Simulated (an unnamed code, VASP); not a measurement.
Two plane-wave programs on CdSiP2

```
Cd P Si
1.0
    -2.84685    2.84685    5.24208
     2.84685   -2.84685    5.24208
     2.84685    2.84685   -5.24208
Cd P Si
2 4 2
Direct
  0.00000 0.00000 0.00000
  0.75000 0.25000 0.50000
  0.37500 0.42116 0.54616
  0.17116 0.62500 0.04616
  0.87500 0.82884 0.45384
  0.57884 0.12500 0.95384
  0.50000 0.50000 0.00000
  0.25000 0.75000 0.50000
```

Alike in both runs: task single point; functional r2SCAN; k mesh 6 × 6 × 6; no spin polarisation.

|  | VASP | unnamed code |
| --- | --- | --- |
| version | VASP 6.6.1 | unnamed code |
| potentials or method | VASP PAW PBE potentials, release 64 (Cd, P, Si) | plane waves, PAW |
| plane-wave cutoff (eV) | 550 | 500 |
| occupations | gaussian, width 0.01 eV | fixed |
| valence electrons in the cell | 52 | 68 |

The unnamed code gave:

* gap on the k mesh at the Fermi level (eV): 1.61
* pressure (GPa): 0.0
* rms of the force components (eV/Å): 0.000

Q: What did VASP give for the same quantities?

A: gap on the k mesh at the Fermi level (eV): 1.61; pressure (GPa): -0.1; rms of the force components (eV/Å): 0.023.

VASP's potentials were made for PBE, not for r2SCAN. VASP's potentials hold 52 valence electrons a cell and the unnamed code's 68, so a difference there can come from the potentials and not from the codes.

Time and hardware:

|  | VASP | unnamed code |
| --- | --- | --- |
| wall time | not given | 28 s |
| run on | 1 core | 2 threads |
| processor | Intel Xeon 6975P-C (Granite Rapids) | not recorded |
| launch command | `mpirun -np 1 vasp_std > vasp.out` | `dft run input.yaml --threads 2 --pin off --max-ram 29491MiB --backend cpu --events-out ev --progress --plain --runs-dir out` |

Each time is that of a single run on a shared host, so it is rough. A run may also have computed things that aren't shown. The unnamed code was a development build. These times show the scale of the cost.
